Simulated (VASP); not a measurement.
# Nb (Im-3m) in VASP: single point with r2SCAN

Aim: the single point of Nb with r2SCAN.

Everything below comes from runs of VASP 6.6.1. Logs are shortened: lines on timing, memory, paths and dates and some standing lists are left out, and cuts for length are marked.

## Step 1: The cell of the first run

Symmetry: Im-3m, No. 229, cubic system. Conventional cell: a = 3.272 Å, b = 3.272 Å, c = 3.272 Å, α = 90.00°, β = 90.00°, γ = 90.00°. Within 3.7 Å of Nb (site symmetry m-3m) lie 14 Nb at 2.83 to 3.27 Å.

## Step 2: Single point, r2SCAN

Contents of POSCAR:

```
Nb
1.0
   -1.6362123546      1.6362123546      1.6362123546
    1.6362123546     -1.6362123546      1.6362123546
    1.6362123546      1.6362123546     -1.6362123546
Nb
1
Direct
    0.0000000000      0.0000000000      0.0000000000
```

Contents of INCAR.step1:

```
PREC = Accurate
ENCUT = 550
ISMEAR = 0
SIGMA = 0.1
LREAL = F
LASPH = T
NELM = 120
NBANDS = 12
GGA = PE
ALGO = Normal
EDIFF = 1E-5
LWAVE = T
LCHARG = F
GGA_COMPAT = F
```

Contents of INCAR.step2:

```
PREC = Accurate
ENCUT = 550
EDIFF = 1E-6
ISMEAR = 0
SIGMA = 0.1
LREAL = F
LASPH = T
NELM = 120
ALGO = Normal
ISIF = 2
LWAVE = F
LCHARG = F
METAGGA = R2SCAN
LMIXTAU = T
NBANDS = 12
ISTART = 1
GGA_COMPAT = F
```

Contents of KPOINTS:

```
Automatic mesh
0
Gamma
  18 18 18
```

Potentials or basis: VASP PAW PBE potentials, release 64 (Nb_sv).

Launch:

```console
cat potpaw_PBE.64/Nb_sv/POTCAR > POTCAR
cp INCAR.step1 INCAR
mpirun -np 1 vasp_std > vasp.out
cp INCAR.step2 INCAR
mpirun -np 1 vasp_std > vasp.out
```

OUTCAR:

```text
PREC = Accurate
   ENCUT = 550
   EDIFF = 1E-6
   ISMEAR = 0
   LREAL = F
   LASPH = T
   NELM = 120
   ISIF = 2
   METAGGA = R2SCAN
   ISTART = 1

 ion  position               nearest neighbor table
   1  0.000  0.000  0.000-

  LATTYP: Found a body centered cubic cell.
 ALAT       =     3.2724247092

  Lattice vectors:

 A1 = (  -1.6362123546,   1.6362123546,   1.6362123546)
 A2 = (   1.6362123546,  -1.6362123546,   1.6362123546)
 A3 = (   1.6362123546,   1.6362123546,  -1.6362123546)

Analysis of symmetry for initial positions (statically):
=====================================================================
 Subroutine PRICEL returns:
 Original cell was already a primitive cell.

 Routine SETGRP: Setting up the symmetry group for a
 body centered cubic supercell.

 Subroutine GETGRP returns: Found 48 space group operations
 (whereof 48 operations were pure point group operations)
 out of a pool of 48 trial point group operations.

The static configuration has the point symmetry O_h .

Analysis of symmetry for dynamics (positions and initial velocities):
=====================================================================
 Subroutine PRICEL returns:
 Original cell was already a primitive cell.

 Routine SETGRP: Setting up the symmetry group for a
 body centered cubic supercell.

 Subroutine GETGRP returns: Found 48 space group operations
 (whereof 48 operations were pure point group operations)
 out of a pool of 48 trial point group operations.

The dynamic configuration has the point symmetry O_h .

 Subroutine INISYM returns: Found 48 space group operations
 (whereof 48 operations are pure point group operations),
 and found     1 'primitive' translations

----------------------------------------------------------------------------------------

                                     Primitive cell

  volume of cell :      17.5218

  direct lattice vectors                    reciprocal lattice vectors
    -1.636212355  1.636212355  1.636212355     0.000000000  0.305583807  0.305583807
     1.636212355 -1.636212355  1.636212355     0.305583807  0.000000000  0.305583807
     1.636212355  1.636212355 -1.636212355     0.305583807  0.305583807  0.000000000

  length of vectors
     2.834002930  2.834002930  2.834002930     0.432160764  0.432160764  0.432160764

  position of ions in fractional coordinates (direct lattice)
     0.000000000  0.000000000  0.000000000

  ion indices of the primitive-cell ions
   primitive index   ion index
                 1           1

----------------------------------------------------------------------------------------

 KPOINTS: Automatic mesh

Automatic generation of k-mesh.
 Grid dimensions read from file:
 generate k-points for:   18   18   18

 Generating k-lattice:

  Cartesian coordinates                     Fractional coordinates (reciprocal lattice)
     0.000000000  0.016976878  0.016976878     0.055555556  0.000000000  0.000000000
     0.016976878  0.000000000  0.016976878     0.000000000  0.055555556  0.000000000
     0.016976878  0.016976878  0.000000000     0.000000000  0.000000000  0.055555556

  Length of vectors
     0.024008931  0.024008931  0.024008931

  Shift w.r.t. Gamma in fractional coordinates (k-lattice)
     0.000000000  0.000000000  0.000000000

 Subroutine IBZKPT returns following result:
 ===========================================

 Found    195 irreducible k-points:

 Following reciprocal coordinates:
            Coordinates               Weight
  0.000000  0.000000  0.000000      1.000000
  0.055556  0.000000  0.000000     12.000000
  0.111111  0.000000  0.000000     12.000000
  0.166667  0.000000  0.000000     12.000000
  0.222222  0.000000  0.000000     12.000000
  0.277778  0.000000  0.000000     12.000000
[... 16 lines left out ...]
  0.333333  0.111111  0.000000     48.000000
  0.388889  0.111111  0.000000     48.000000
 [... further k-points ...]
   k-points           NKPTS =    195   k-points in BZ     NKDIM =    195   number of bands    NBANDS=     12
   number of dos      NEDOS =    301   number of ions     NIONS =      1
   total plane-waves  NPLWV =  13824
   dimension x,y,z NGX =    24 NGY =   24 NGZ =   24
   dimension x,y,z NGXF=    48 NGYF=   48 NGZF=   48
   ions per type =               1
   NGX,Y,Z   is equivalent  to a cutoff of  14.08, 14.08, 14.08 a.u.
   NGXF,Y,Z  is equivalent  to a cutoff of  28.16, 28.16, 28.16 a.u.
 SYSTEM =  unknown system
   PREC   = accura    normal or accurate (medium, high low for compatibility)
   ISTART =      1    job   : 0-new  1-cont  2-samecut
   ICHARG =      0    charge: 1-file 2-atom 10-const
   ISPIN  =      1    spin polarized calculation?
   LNONCOLLINEAR =      F non collinear calculations
   LSORBIT =      F    spin-orbit coupling
   LASPH  =      T    aspherical Exc in radial PAW
   ENCUT  =  550.0 eV  40.42 Ry    6.36 a.u.   5.42  5.42  5.42*2*pi/ulx,y,z
   NELM   =    120;   NELMIN=  2; NELMDL=  0     # of ELM steps
   EDIFF  = 0.1E-05   stopping-criterion for ELM
   LREAL  =      F    real-space projection
   EDIFFG = 0.1E-04   stopping-criterion for IOM
   NSW    =      0    number of steps for IOM
   IBRION =     -1    ionic relax: 0-MD 1-quasi-New 2-CG
   NFREE  =      0    steps in history (QN), initial steepest desc. (CG)
   ISIF   =      2    stress and relaxation
   ISYM   =      2    0-nonsym 1-usesym 2-fastsym
   POTIM  = 0.5000    time-step for ionic-motion
   TEBEG  =    0.0;   TEEND  =   0.0 temperature during run
   PSTRESS=    0.0 pullay stress
   NELECT =      13.0000    total number of electrons
   NUPDOWN=      -1.0000    fix difference up-down
   EMIN   =  10.00;   EMAX   =-10.00  energy-range for DOS
   EFERMI =   0.00;   METHOD = LEGACY
   ISMEAR =     0;   SIGMA  =   0.10  broadening in eV -4-tet -1-fermi 0-gaus
   EFERMI_NEDOS =   21; number of points for ismear=-14 and -15
   IALGO  =     38    algorithm
   IMIX   =      4    mixing-type and parameters
     AMIX     =   0.40;   BMIX     =  1.00
     AMIX_MAG =   1.60;   BMIX_MAG =  1.00
  volume/ion in A,a.u.               =      17.52       118.24
  Fermi-wavevector in a.u.,A,eV,Ry     =   1.482050  2.800669 29.884832  2.196473
  Thomas-Fermi vector in A             =   2.595885
   LORBIT       =      0    0 simple, 1 ext, 2 COOP (PROOUT), +10 PAW based schemes
   METAGGA = R2SCAN    functional components
   LHFCALC =     F    Hartree Fock is set to
   AEXX    =    0.0000 exact exchange contribution
   IVDW    =     0    specifies the selected vdW correction
   LEPSILON=     F    determine dielectric tensor
   LRPA    =     F    only Hartree local field effects (RPA)
 non-spin polarized calculation
 Gauss-broadening in eV      SIGMA  =   0.10
  energy-cutoff  :      550.00
  volume of cell :       17.52
 maximum number of plane-waves:       533
 NGX is ok and might be reduce to    24

 number of electron      13.0000001 magnetization

 Free energy of the ion-electron system (eV)
  ---------------------------------------------------
  ext. energy  EPLUGINS =         0.00000000
  ---------------------------------------------------
  free energy    TOTEN  =       -24.83802462 eV

  energy without entropy =      -24.83027927  energy(sigma->0) =      -24.83415195

 E-fermi :  11.5080     XC(G=0): -13.7881

 val. band max:       11.4957621729   @ k =   0.3333   0.2222   0.0000
 cond. band min:      11.5186327323   @ k =  -0.1667   0.2222   0.1111
 fundamental gap:      0.0228705595
 Fermi energy:        11.5079677328

 k-point     1 :       0.0000    0.0000    0.0000
  band No.  band energies     occupation
      1     -44.5956      2.00000
      2     -19.0693      2.00000
      3     -19.0693      2.00000
      4     -19.0693      2.00000
      5       5.1956      2.00000
      6      11.9605      0.00000
      7      11.9605      0.00000
      8      11.9605      0.00000
      9      15.1763      0.00000
     10      15.1763      0.00000
     11      26.4806      0.00000
     12      26.4806      0.00000

 k-point     2 :       0.0556    0.0000    0.0000
  band No.  band energies     occupation
      1     -44.5868      2.00000
      2     -19.1210      2.00000
      3     -19.0847      2.00000
      4     -19.0698      2.00000
      5       5.3344      2.00000
      6      11.8722      0.00000
      7      11.9384      0.00000
      8      12.0922      0.00000
      9      15.0355      0.00000
     10      15.1748      0.00000
     11      26.5976      0.00000
     12      26.7214      0.00000

 k-point     3 :       0.1111    0.0000    0.0000
  band No.  band energies     occupation
      1     -44.5613      2.00000
      2     -19.2682      2.00000
      3     -19.1287      2.00000
      4     -19.0712      2.00000
      5       5.7318      2.00000
      6      11.6288      0.08752
      7      11.8474      0.00000
      8      12.4823      0.00000
      9      14.7359      0.00000
     10      15.1780      0.00000
     11      26.8874      0.00000
     12      27.4197      0.00000
[... 286 lines left out ...]
 k-point    23 :       0.3333    0.1111    0.0000
  band No.  band energies     occupation
      1     -44.3205      2.00000
      2     -20.4393      2.00000
      3     -19.5543      2.00000
      4     -19.1509      2.00000
      5       8.0302      2.00000
      6      10.0049      2.00000
      7      12.0882      0.00000
      8      14.8947      0.00000
      9      16.0217      0.00000
     10      17.9068      0.00000
     11      24.9491      0.00000
     12      25.8947      0.00000

 k-point    24 :       0.3889    0.1111    0.0000
  band No.  band energies     occupation
      1     -44.2954      2.00000
      2     -20.5477      2.00000
      3     -19.6053      2.00000
      4     -19.1535      2.00000
      5       7.9234      2.00000
      6       9.8717      2.00000
      7      12.7079      0.00000
      8      15.0345      0.00000
      9      16.2202      0.00000
     10      18.7920      0.00000
     11      24.3865      0.00000
     12      24.9532      0.00000

 [... further k-points ...]

------------------------ aborting loop because EDIFF is reached ----------------------------------------

  FORCE on cell =-STRESS in cart. coord.  units (eV):
  Direction    XX          YY          ZZ          XY          YZ          ZX
  --------------------------------------------------------------------------------------
  -------------------------------------------------------------------------------------
  Total        0.5706674      0.5706674      0.5706674      0.0000000      0.0000000     -0.0000000
  in kB       52.1812695     52.1812695     52.1812695      0.0000000      0.0000000     -0.0000000
  external PRESSURE =      52.1812695 kB  Pullay stress =       0.0000000 kB

 VOLUME and BASIS-vectors are now :
 -----------------------------------------------------------------------------
  energy-cutoff  :      550.00
  volume of cell :       17.52
      direct lattice vectors                 reciprocal lattice vectors
    -1.636212355  1.636212355  1.636212355     0.000000000  0.305583807  0.305583807
     1.636212355 -1.636212355  1.636212355     0.305583807  0.000000000  0.305583807
     1.636212355  1.636212355 -1.636212355     0.305583807  0.305583807  0.000000000

 POSITION                                       TOTAL-FORCE (eV/Angst)
 -----------------------------------------------------------------------------------
      0.00000      0.00000      0.00000         0.000000     -0.000000     -0.000000
 -----------------------------------------------------------------------------------
    total drift:                                0.000000      0.000000      0.000000

  FREE ENERGIE OF THE ION-ELECTRON SYSTEM (eV)
  ---------------------------------------------------
  free  energy   TOTEN  =       -24.8380246225 eV

  energy  without entropy=      -24.8302792722  energy(sigma->0) =      -24.83415195
```

Run time: 2.2 min. Hardware: 1 thread of Intel Xeon (Emerald Rapids), shared host; peak memory 0.18 GiB.

Results:

- Free energy: -24.8380 eV
- Pressure: 5.2 GPa
- Band gap on the k mesh: zero (an odd number of electrons rules out a gap without spin polarisation)

Caveat: the cell stands under pressure; the PAW data sets were made with another functional, which shifts forces and pressure a little.

The gap in the log of VASP goes by the Fermi energy; the results here count the filled bands.